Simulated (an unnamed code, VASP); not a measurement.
**Two plane-wave programs on Ta**

```
CELL_PARAMETERS angstrom
-1.65939 1.65939 1.65939
1.65939 -1.65939 1.65939
3.31879 3.31879 0.00000
ATOMIC_POSITIONS crystal
Ta 0.00000 0.00000 0.00000
Ta 0.50000 0.50000 0.50000
```

Alike in both runs: task single point; functional PBE; k mesh 22 × 22 × 14; occupations gaussian, width 0.15 eV; no spin polarisation.

|  | VASP | unnamed code |
| --- | --- | --- |
| version | VASP 6.6.1 | unnamed code |
| potentials or method | VASP PAW PBE potentials, release 64 (Ta_pv) | scalar-relativistic, plane waves, PAW |
| plane-wave cutoff (eV) | 520 | 420 |
| valence electrons in the cell | 22 | 26 |

```tsv
	VASP	unnamed code	unnamed code less VASP
gap on the k mesh at the Fermi level (eV)	none	none	-
pressure (GPa)	0.3	0.2	-0.12
```

A gap of «none» marks a metal or a gap that the smearing closes. VASP's potentials hold 22 valence electrons a cell and the unnamed code's 26, so a difference there can come from the potentials and not from the codes.

Neither program's run includes spin-orbit coupling.

Cost of the runs:

- unnamed code: 35 s of wall time on 2 threads of an Intel Xeon at 2.5 GHz (Skylake/Cascade Lake), started by `dft run input.yaml --threads 2 --pin off --max-ram 5120MiB --backend cpu --events-out ev --progress --plain --runs-dir out`.

Each time is that of a single run on a host shared with other jobs, which can slow it. A run may also have computed things that aren't shown. The unnamed code was a development build.
